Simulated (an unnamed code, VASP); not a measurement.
# CaF2: VASP beside the unnamed code

```
CELL_PARAMETERS angstrom
0.00000 2.69434 2.69434
2.69434 0.00000 2.69434
2.69434 2.69434 0.00000
ATOMIC_POSITIONS crystal
Ca 0.00000 0.00000 0.00000
F 0.25000 0.25000 0.25000
F 0.75000 0.75000 0.75000
```

Change from the starting cell: volume scaled by 0.96.

Alike in both runs: task single point; functional PBEsol; k mesh 8 × 8 × 8; occupations fermi-dirac, width 0.02 eV; no spin polarisation.

|  | VASP | unnamed code |
| --- | --- | --- |
| version | VASP 6.6.1 | unnamed code |
| potentials or method | VASP PAW PBE potentials, release 64 (Ca_sv, F), cutoff 600 eV | all-electron LAPW, scalar-relativistic |

The unnamed code gave:

* gap on the k mesh at the Fermi level (eV): 7.34
* pressure (GPa): 1.6

Problem. What did VASP give for the same quantities?

Solution. gap on the k mesh at the Fermi level (eV): 7.33; pressure (GPa): 1.9.

VASP's potentials were made for PBE, not for PBEsol. The unnamed code ran all-electron here, and VASP with PAW potentials.

How long it took:

|  | VASP | unnamed code |
| --- | --- | --- |
| wall time | not given | 10 s |
| run on | 1 core | 1 thread |
| processor | Intel Xeon 6975P-C (Granite Rapids) | Arm Neoverse V1 |
| launch command | `mpirun -np 1 vasp_std > vasp.out` | `dft run input.yaml --threads 1 --pin off --max-ram 6144MiB --backend cpu --events-out ev --progress --plain --runs-dir out` |

Each time is that of a single run on a shared host, so it is rough. A run may also have computed things that aren't shown. The unnamed code was a development build.
